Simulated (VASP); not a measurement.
Write the native input for VASP 6.6.1 that does the following.

```yaml
Task: single point
Functional: PBE
Potentials_or_basis: VASP PAW PBE potentials, release 64 (La, Gd, O)
Cutoff: 600 eV
k_mesh: 6 × 4 × 4
Occupations: gaussian, width 0.1 eV
Spin: collinear spin, ferromagnetic start
Starting_moments: "[0.0, 7.0, 0.0, 0.0] μB"
Dipole_correction: no
Further_INCAR_settings: ALGO = Normal; EDIFF = 1e-06; NBANDS = 32
```

The structure of LaGdO2 lies in POSCAR:

```
LaGdO2
1.0
    3.0883616544      0.0000000000      0.0000000000
    0.0000000000      3.1860646419      0.0000000000
    0.0000000000      0.0000000000      6.5853971018
La Gd O
1 1 2
Direct
    0.0000000000      0.0000000000      0.5000000000
    0.0000000000      0.5000000000      0.0000000000
    0.5000000000      0.0000000000      0.8050371007
    0.5000000000      0.0000000000      0.1949628993
```

The cell was generated, and may not be a known phase.

The input as run:

INCAR

```
ALGO = Normal
EDIFF = 1E-6
ENCUT = 600
GGA = PE
GGA_COMPAT = False
ISIF = 2
ISMEAR = 0
ISPIN = 2
LASPH = True
LCHARG = True
LELF = True
LMAXMIX = 6
LORBIT = 11
LREAL = False
LVHAR = True
LWAVE = False
MAGMOM = 0 7 0 0
NBANDS = 32
NELM = 200
PREC = Accurate
SIGMA = 0.1
```

KPOINTS

```
k-points
0
Gamma
  6 4 4
```

Potentials or basis: VASP PAW PBE potentials, release 64 (La, Gd, O).

Run with:

```console
$ cat potpaw_PBE.64/La/POTCAR potpaw_PBE.64/Gd/POTCAR potpaw_PBE.64/O/POTCAR > POTCAR
$ mpirun -np 1 vasp_std > vasp.out
```

Results of the run:

```
Pressure                                              : 0.0 GPa
Largest force                                         : 0.004 eV/Å
Net moment                                            : 6.86 μB per cell
Site moments                                          : La -0.12; Gd +6.80; O -0.02 μB
Valence electrons inside the program's atomic spheres : La 8.83; Gd 15.22; O 4.97
```

Caveat: the k points lie up to 0.49 Å⁻¹ apart; a cell with one magnetic atom can't hold antiferromagnetic order, which such compounds often take.

Run time: 37 min on 1 thread of Oxide Virtual Turin-like Processor, with other jobs on the host, peak memory 0.34 GiB.
